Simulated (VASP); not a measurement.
# AcP (Fm-3m) in VASP: a series of runs, part 2 of 2

VASP 6.6.1. Earlier steps stand in the parts before.

## 5. Single point, PBEsol (33.75 Å³/atom)

This run uses another cell than the first one, of 33.75 Å³/atom.

The input, INCAR:

```
PREC = Accurate
ENCUT = 500
EDIFF = 1E-6
ISMEAR = 0
SIGMA = 0.05
LREAL = False
LASPH = True
NELM = 200
ALGO = Normal
ISIF = 2
LWAVE = False
LCHARG = False
GGA = PS
NBANDS = 15
GGA_COMPAT = False
LMAXMIX = 6
```

The input, KPOINTS:

```
regular mesh
0
Gamma
  6 6 6
```

The input, POSCAR:

```
AcP
1.0
    0.0000000000      3.2317397778      3.2317397778
    3.2317397778      0.0000000000      3.2317397778
    3.2317397778      3.2317397778      0.0000000000
Ac P
1 1
Direct
    0.5000000000      0.5000000000      0.5000000000
    0.0000000000      0.0000000000      0.0000000000
```

Potentials or basis: VASP PAW PBE potentials, release 64 (Ac, P).

Launch:

```console
$ cat potpaw_PBE.64/Ac/POTCAR potpaw_PBE.64/P/POTCAR > POTCAR
$ mpirun -np 1 vasp_std > vasp.out
```

OUTCAR:

```text
PREC = Accurate
   ENCUT = 500
   EDIFF = 1E-6
   ISMEAR = 0
   LREAL = False
   LASPH = True
   NELM = 200
   ISIF = 2
   GGA = PS

 ion  position               nearest neighbor table
   1  0.500  0.500  0.500-   2 3.23   2 3.23   2 3.23   2 3.23   2 3.23   2 3.23
   2  0.000  0.000  0.000-   1 3.23   1 3.23   1 3.23   1 3.23   1 3.23   1 3.23

  LATTYP: Found a face centered cubic cell.
 ALAT       =     6.4634795556

  Lattice vectors:

 A1 = (   0.0000000000,   3.2317397778,   3.2317397778)
 A2 = (   3.2317397778,   0.0000000000,   3.2317397778)
 A3 = (   3.2317397778,   3.2317397778,   0.0000000000)

Analysis of symmetry for initial positions (statically):
=====================================================================
 Subroutine PRICEL returns:
 Original cell was already a primitive cell.

 Routine SETGRP: Setting up the symmetry group for a
 face centered cubic supercell.

 Subroutine GETGRP returns: Found 48 space group operations
 (whereof 48 operations were pure point group operations)
 out of a pool of 48 trial point group operations.

The static configuration has the point symmetry O_h .

Analysis of symmetry for dynamics (positions and initial velocities):
[... 167 lines left out ...]
      8       4.5434      1.91320
      9       6.4457      0.00000
     10       6.4457      0.00000
     11       6.4457      0.00000
     12       6.7924      0.00000
     13       7.4033      0.00000
     14       7.4033      0.00000
[... 257 lines left out ...]
      2      -9.9973      2.00000
      3      -9.8739      2.00000
      4      -9.8449      2.00000
      5      -3.7654      2.00000
      6       3.1958      2.00000
      7       3.6428      2.00000
      8       3.7621      2.00000
      9       6.0505      0.00000
     10       8.1945      0.00000
     11       8.7499      0.00000
     12       9.5508      0.00000
     13      10.0591      0.00000
     14      10.2635      0.00000
     15      10.3127      0.00000

------------------------ aborting loop because EDIFF is reached ----------------------------------------

  FORCE on cell =-STRESS in cart. coord.  units (eV):
  Direction    XX          YY          ZZ          XY          YZ          ZX
  --------------------------------------------------------------------------------------
  -------------------------------------------------------------------------------------
  Total       -2.6868558     -2.6868558     -2.6868558      0.0000000      0.0000000     -0.0000000
  in kB      -63.7699095    -63.7699095    -63.7699095      0.0000000      0.0000000     -0.0000000
  external PRESSURE =     -63.7699095 kB  Pullay stress =       0.0000000 kB

 VOLUME and BASIS-vectors are now :
 -----------------------------------------------------------------------------
  energy-cutoff  :      500.00
  volume of cell :       67.51
      direct lattice vectors                 reciprocal lattice vectors
     0.000000000  3.231739778  3.231739778    -0.154715427  0.154715427  0.154715427
     3.231739778  0.000000000  3.231739778     0.154715427 -0.154715427  0.154715427
     3.231739778  3.231739778  0.000000000     0.154715427  0.154715427 -0.154715427

 POSITION                                       TOTAL-FORCE (eV/Angst)
 -----------------------------------------------------------------------------------
      3.23174      3.23174      3.23174        -0.000000      0.000000     -0.000000
      0.00000      0.00000      0.00000         0.000000     -0.000000      0.000000
 -----------------------------------------------------------------------------------
    total drift:                                0.000000      0.000000      0.000000

  FREE ENERGIE OF THE ION-ELECTRON SYSTEM (eV)
  ---------------------------------------------------
  free  energy   TOTEN  =       -13.0029915563 eV

  energy  without entropy=      -13.0028107250  energy(sigma->0) =      -13.00290114
```

OSZICAR:

```text
N       E                     dE             d eps       ncg     rms          rms(c)
DAV:   1     0.106791528227E+03    0.10679E+03   -0.58234E+03   480   0.865E+02
DAV:   2    -0.100683639202E+01   -0.10780E+03   -0.10183E+03   512   0.225E+02
DAV:   3    -0.129683140493E+02   -0.11961E+02   -0.11449E+02   849   0.716E+01
DAV:   4    -0.135598897850E+02   -0.59158E+00   -0.59006E+00   745   0.146E+01
DAV:   5    -0.135806652763E+02   -0.20775E-01   -0.20770E-01   750   0.230E+00    0.127E+01
DAV:   6    -0.130088121596E+02    0.57185E+00   -0.13707E+00   662   0.461E+00    0.901E+00
DAV:   7    -0.130081345197E+02    0.67764E-03   -0.39966E-01   825   0.319E+00    0.359E+00
DAV:   8    -0.130051130049E+02    0.30215E-02   -0.70003E-02   686   0.116E+00    0.465E-01
DAV:   9    -0.130028750596E+02    0.22379E-02   -0.13142E-02   669   0.563E-01    0.196E-01
DAV:  10    -0.130029893965E+02   -0.11434E-03   -0.11128E-03   687   0.199E-01    0.926E-02
DAV:  11    -0.130029932536E+02   -0.38571E-05   -0.59026E-05   717   0.540E-02    0.189E-02
DAV:  12    -0.130029914864E+02    0.17672E-05   -0.15655E-05   801   0.201E-02    0.652E-03
DAV:  13    -0.130029915563E+02   -0.69949E-07   -0.11663E-06   572   0.797E-03
   1 F= -.13002992E+02 E0= -.13002901E+02  d E =-.180831E-03
```

stdout:

```text
POSCAR found type information on POSCAR AcP
 POSCAR found :  2 types and       2 ions
 scaLAPACK will be used
 -----------------------------------------------------------------------------
|                                                                             |
|                                                                             |
|     You enforced a specific xc type in the INCAR file but a different       |
|     I HOPE YOU KNOW WHAT YOU ARE DOING!                                     |
|                                                                             |
 -----------------------------------------------------------------------------

 LDA part: xc-table for (Slater+PW92), standard interpolation
 POSCAR, INCAR and KPOINTS ok, starting setup
 FFT: planning ... GRIDC
 FFT: planning ... GRID_SOFT
 FFT: planning ... GRID
 WAVECAR not read
 entering main loop
```

Wall time 16 s (1 thread of Intel Xeon Platinum 8488C (Sapphire Rapids), shared host); peak memory 0.21 GiB.

Results:

| Quantity | Value |
| --- | --- |
| Free energy | -13.0030 eV |
| Pressure | -6.4 GPa |
| Band gap on the k mesh | 0.12 eV (least direct gap 0.32 eV) |

Caveat: the cell stands under tension; the PAW data sets were made with another functional, which shifts forces and pressure a little; spin-orbit coupling is left out, which moves the levels of the heavy elements.

## 6. Single point, PBEsol (35.53 Å³/atom)

This run uses another cell than the first one, of 35.53 Å³/atom.

The input, INCAR:

```
ALGO = Normal ; EDIFF = 1E-6
ENCUT = 500 ; GGA = PS
GGA_COMPAT = F ; ISIF = 2
ISMEAR = 0 ; LASPH = T
LCHARG = T ; LELF = T
LMAXMIX = 6 ; LREAL = F
LVHAR = T ; LWAVE = F
NBANDS = 15 ; NELM = 200
PREC = Accurate ; SIGMA = 0.05
```

The input, KPOINTS:

```
k-points
0
Gamma
  6 6 6
```

The input, POSCAR:

```
AcP
1.0
    0.0000000000      3.2874703811      3.2874703811
    3.2874703811      0.0000000000      3.2874703811
    3.2874703811      3.2874703811      0.0000000000
Ac P
1 1
Direct
    0.5000000000      0.5000000000      0.5000000000
    0.0000000000      0.0000000000      0.0000000000
```

Potentials or basis: VASP PAW PBE potentials, release 64 (Ac, P).

Launch:

```console
$ cat potpaw_PBE.64/Ac/POTCAR potpaw_PBE.64/P/POTCAR > POTCAR
$ mpirun -np 1 vasp_std > vasp.out
```

OUTCAR:

```text
EDIFF = 1E-6
   ENCUT = 500
   GGA = PS
   ISIF = 2
   ISMEAR = 0
   LASPH = T
   LREAL = F
   NELM = 200
   PREC = Accurate

 ion  position               nearest neighbor table
   1  0.500  0.500  0.500-   2 3.29   2 3.29   2 3.29   2 3.29   2 3.29   2 3.29
   2  0.000  0.000  0.000-   1 3.29   1 3.29   1 3.29   1 3.29   1 3.29   1 3.29

  LATTYP: Found a face centered cubic cell.
 ALAT       =     6.5749407622

  Lattice vectors:

 A1 = (   0.0000000000,   3.2874703811,   3.2874703811)
 A2 = (   3.2874703811,   0.0000000000,   3.2874703811)
 A3 = (   3.2874703811,   3.2874703811,   0.0000000000)

Analysis of symmetry for initial positions (statically):
=====================================================================
 Subroutine PRICEL returns:
 Original cell was already a primitive cell.

 Routine SETGRP: Setting up the symmetry group for a
 face centered cubic supercell.

 Subroutine GETGRP returns: Found 48 space group operations
 (whereof 48 operations were pure point group operations)
 out of a pool of 48 trial point group operations.

The static configuration has the point symmetry O_h .
[... 165 lines left out ...]
      4     -10.2107      2.00000
      5      -4.6673      2.00000
      6       4.1892      1.99579
      7       4.1892      1.99579
      8       4.1892      1.99579
      9       6.0731      0.00000
     10       6.0731      0.00000
     11       6.0731      0.00000
     12       6.1457      0.00000
     13       6.9652      0.00000
     14       6.9652      0.00000
[... 257 lines left out ...]
      2     -10.4961      2.00000
      3     -10.3956      2.00000
      4     -10.3693      2.00000
      5      -4.0712      2.00000
      6       2.8852      2.00000
      7       3.2389      2.00000
      8       3.4000      2.00000
      9       5.6937      0.00000
     10       7.7378      0.00000
     11       8.1649      0.00000
     12       8.9417      0.00000
     13       9.5377      0.00000
     14       9.6451      0.00000
     15       9.7250      0.00000

------------------------ aborting loop because EDIFF is reached ----------------------------------------

  FORCE on cell =-STRESS in cart. coord.  units (eV):
  Direction    XX          YY          ZZ          XY          YZ          ZX
  --------------------------------------------------------------------------------------
  -------------------------------------------------------------------------------------
  Total       -3.7036496     -3.7036496     -3.7036496      0.0000000      0.0000000     -0.0000000
  in kB      -83.5073935    -83.5073935    -83.5073935      0.0000000      0.0000000     -0.0000000
  external PRESSURE =     -83.5073935 kB  Pullay stress =       0.0000000 kB

 VOLUME and BASIS-vectors are now :
 -----------------------------------------------------------------------------
  energy-cutoff  :      500.00
  volume of cell :       71.06
      direct lattice vectors                 reciprocal lattice vectors
     0.000000000  3.287470381  3.287470381    -0.152092625  0.152092625  0.152092625
     3.287470381  0.000000000  3.287470381     0.152092625 -0.152092625  0.152092625
     3.287470381  3.287470381  0.000000000     0.152092625  0.152092625 -0.152092625

 POSITION                                       TOTAL-FORCE (eV/Angst)
 -----------------------------------------------------------------------------------
      3.28747      3.28747      3.28747         0.000000      0.000000      0.000000
      0.00000      0.00000      0.00000        -0.000000      0.000000     -0.000000
 -----------------------------------------------------------------------------------
    total drift:                                0.000000      0.000000      0.000000

  FREE ENERGIE OF THE ION-ELECTRON SYSTEM (eV)
  ---------------------------------------------------
  free  energy   TOTEN  =       -12.8389515175 eV

  energy  without entropy=      -12.8389384749  energy(sigma->0) =      -12.83894500
```

Wall time 18 s (1 thread of Intel Xeon Platinum 8488C (Sapphire Rapids), shared host); peak memory 0.21 GiB.

What came out:

```
Free energy            : -12.8390 eV
Pressure               : -8.4 GPa
Band gap on the k mesh : 0.20 eV (least direct gap 0.44 eV)
```

Caveat: the cell stands under tension; the PAW data sets were made with another functional, which shifts forces and pressure a little; spin-orbit coupling is left out, which moves the levels of the heavy elements.

## 7. Summary

| cell | gap on the mesh (eV) | pressure (GPa) |
| --- | --- | --- |
| a = 4.417 Å, angles 60.0°, 2 atoms | none | -0.7 |
| a = 4.401 Å, angles 60.0°, 2 atoms | none | 0.0 |
| a = 4.493 Å, angles 60.0°, 2 atoms | 0.03 | -3.9 |
| a = 4.570 Å, angles 60.0°, 2 atoms | 0.12 | -6.4 |
| a = 4.649 Å, angles 60.0°, 2 atoms | 0.20 | -8.4 |

Alike in all rows: task single point; level PBEsol; potentials or basis VASP PAW PBE potentials, release 64 (Ac, P); no spin polarisation; k mesh 6 × 6 × 6; cutoff (eV) 500; smearing gaussian 0.05 eV.

Caveats: the PAW data sets were made with another functional, which shifts forces and pressure a little; spin-orbit coupling is left out, which moves the levels of the heavy elements; the cell stands under tension (at least some runs).

Total energies depend on the potentials used, so only differences within one code and one set of settings carry meaning.
